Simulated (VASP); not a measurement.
TlPd3, 4 atoms in the cell. It takes space group I4/mmm (No. 139, tetragonal). The conventional cell has a = 4.187 Å, b = 4.187 Å, c = 7.497 Å, α = 90.00°, β = 90.00°, γ = 90.00°. Within 3.8 Å of Tl (site symmetry 4/mmm) lie 14 Pd at 2.81 to 3.75 Å. Pd (site symmetry -4m2) has 4 Tl at 2.81 Å and 10 Pd at 2.81 to 3.75 Å within 3.8 Å. Pd (site symmetry 4/mmm) has 8 Pd at 2.81 Å and 6 Tl at 2.96 to 3.75 Å within 3.8 Å.  This cell differs from its parent crystal: equal xx and yy strain of +1 %.

```yaml
Program: VASP 6.6.1
Task: single point
Functional: PBEsol
Potentials_or_basis: VASP PAW PBE potentials, release 64 (Tl_d, Pd)
Cutoff: 520 eV
k_mesh: 12 × 12 × 12
Occupations: fermi-dirac, width 0.08 eV
Spin: no spin polarisation
Dipole_correction: no
Further_INCAR_settings: ALGO = Normal; EDIFF = 1e-06; NBANDS = 30
```

Potentials or basis: VASP PAW PBE potentials, release 64 (Tl_d, Pd).

Run with:

```console
$ cat potpaw_PBE.64/Tl_d/POTCAR potpaw_PBE.64/Pd/POTCAR > POTCAR
$ mpirun -np 1 vasp_std > vasp.out
```

Hardware: 1 thread of AMD EPYC 9R45 96-Core Processor (Zen 5) (shared host).

Task: Estimate the wall time of this run.

Result: Wall time 2.7 min on 1 thread of AMD EPYC 9R45 96-Core Processor (Zen 5), on a shared host, peak memory 0.38 GiB. Counts: scf iterations 13, k points 163.
